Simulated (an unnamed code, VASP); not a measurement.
## One calculation of WSe2, two programs

The input INCAR:

```
ALGO = Normal
EDIFF = 1E-7
ENCUT = 520
GGA = PS
ISIF = 2
ISMEAR = 0
LASPH = True
LCHARG = False
LREAL = False
LWAVE = False
NBANDS = 20
NELM = 80
PREC = Accurate
SIGMA = 0.05
```

The input KPOINTS:

```
k-points
0
Gamma
  12 12 2
```

Contents of POSCAR:

```
WSe2
1.0
    3.2702526784      0.0000000000      0.0000000000
   -1.6351263392      2.8321218963      0.0000000000
    0.0000000000      0.0000000000     16.6612169706
W Se
1 2
Direct
    0.0000000000      0.0000000000      0.0000000000
    0.3399405260      0.6798810520      0.1023893441
    0.3333333333      0.6666666667      0.8996007279
```

Input for the unnamed code:

```yaml
crystal:
  lattice:
    - [3.2702526784, 0.0, 0.0]
    - [-1.6351263392, 2.8321218963, 0.0]
    - [0.0, 0.0, 16.6612169706]
  atoms:
    - { symbol: W, position: [0.0, 0.0, 0.0] }
    - { symbol: Se, position: [0.339940526, 0.679881052, 0.1023893441] }
    - { symbol: Se, position: [0.3333333333, 0.6666666667, 0.8996007279] }
basis:
  ecutwfc: 420
kpoints:
  mp_grid: { grid: [12, 12, 2] }
hamiltonian:
  xc: pbesol
scf:
  occupations: { method: gaussian, width: 0.05 }
output:
  forces: true
  stress: true
  eigenvalues: true
```

Alike in both runs: task single point; functional PBEsol; k mesh 12 × 12 × 2; occupations gaussian, width 0.05 eV; no spin polarisation.

|  | VASP | unnamed code |
| --- | --- | --- |
| version | VASP 6.6.1 | unnamed code |
| potentials or method | VASP PAW PBE potentials, release 64 (W_sv, Se) | scalar-relativistic, plane waves, PAW |
| plane-wave cutoff (eV) | 520 | 420 |
| valence electrons in the cell | 26 | 46 |

```csv
,VASP,unnamed code,unnamed code less VASP
gap on the k mesh at the Fermi level (eV),1.61,1.61,-0.001
least direct gap on the mesh (eV),1.72,1.73,+0.003
rms of the force components (eV/Å),0.263,0.273,+0.0106
```

VASP's potentials were made for PBE, not for PBEsol. Atom by atom the forces differ by 0.028 eV/Å (rms over components). VASP's potentials hold 26 valence electrons a cell and the unnamed code's 46, so a difference there can come from the potentials and not from the codes.

Neither program's run includes spin-orbit coupling.

How long it took:

- unnamed code: 44 s of wall time on 1 thread of an Intel Xeon at 2.5 GHz (Skylake/Cascade Lake), started by `dft run input.yaml --threads 1 --pin off --max-ram 2560MiB --backend cpu --events-out ev --progress --plain --runs-dir out`.

Each run was timed once on a host shared with other jobs, which can slow it. A run may also have computed things that aren't shown. The unnamed code was a development build. These times show the scale of the cost.
